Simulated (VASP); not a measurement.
Write the native input for VASP 6.6.1 that does the following.

```
Task                   : single point
Functional             : PBEsol
Potentials or basis    : VASP PAW PBE potentials, release 64 (Ti_sv, C)
Cutoff                 : 520 eV
k mesh                 : 12 × 12 × 4
Occupations            : gaussian, width 0.1 eV
Spin                   : no spin polarisation
Dipole correction      : no
Further INCAR settings : ALGO = Fast; EDIFF = 1e-06; NBANDS = 55
```

The structure of Ti3C2 lies in POSCAR:

```
Ti3C2
1.0
    3.0420899207      0.0000000000      0.0000000000
   -1.5210449603      2.6345271519      0.0000000000
    0.8990789638      0.0000000000     14.9846493960
Ti C
6 4
Direct
    0.3874320719      0.6665693394      0.8433643275
    0.7208627324      0.3334306606      0.3433643275
    0.6125679281      0.3334306606      0.1566356725
    0.2791372676      0.6665693394      0.6566356725
    0.0000000000      0.0000000000      0.0000000000
    0.0000000000      0.0000000000      0.5000000000
    0.6955200549      0.3336124671      0.9142026433
    0.3619075878      0.6663875329      0.4142026433
    0.6380924122      0.3336124671      0.5857973567
    0.3044799451      0.6663875329      0.0857973567
```

This cell differs from its parent crystal: shear of c along a, cell held: +6.0 %, then relaxed in part.

The input as run:

INCAR

```
PREC     = Accurate       # precision mode
ENCUT    = 520            # plane-wave cutoff, eV
EDIFF    = 1E-6           # SCF threshold, eV
ISMEAR   = 0              # smearing method
SIGMA    = 0.1            # smearing width, eV
LREAL    = False          # projectors in reciprocal space
LASPH    = True           # aspherical terms in the spheres
NELM     = 100            # most SCF steps
ALGO     = Fast           # electronic algorithm
ISIF     = 2              # what is computed and relaxed
LWAVE    = False          # write WAVECAR
LCHARG   = False          # write CHGCAR
GGA      = PS             # functional
NBANDS   = 55             # bands
```

KPOINTS

```
Automatic mesh
0
Gamma
  12 12 4
```

Potentials or basis: VASP PAW PBE potentials, release 64 (Ti_sv, C).

The run is started by

```sh
$ cat potpaw_PBE.64/Ti_sv/POTCAR potpaw_PBE.64/C/POTCAR > POTCAR
$ mpirun -np 1 vasp_std > vasp.out
```

It gave:

```json
{
 "Pressure": "-0.2 GPa",
 "Largest force": "0.027 eV/Å",
 "Band gap on the k mesh": "zero (bands 44 and 45 overlap by 0.62 eV)"
}
```

Caveat: the cell differs from its parent crystal (shear of c along a, cell held: +6.0 %, then relaxed in part); the PAW data sets were made with another functional, which shifts forces and pressure a little.

Run time: 2.1 h on 1 thread of Oxide Virtual Turin-like Processor, with other jobs on the host, peak memory 0.77 GiB.
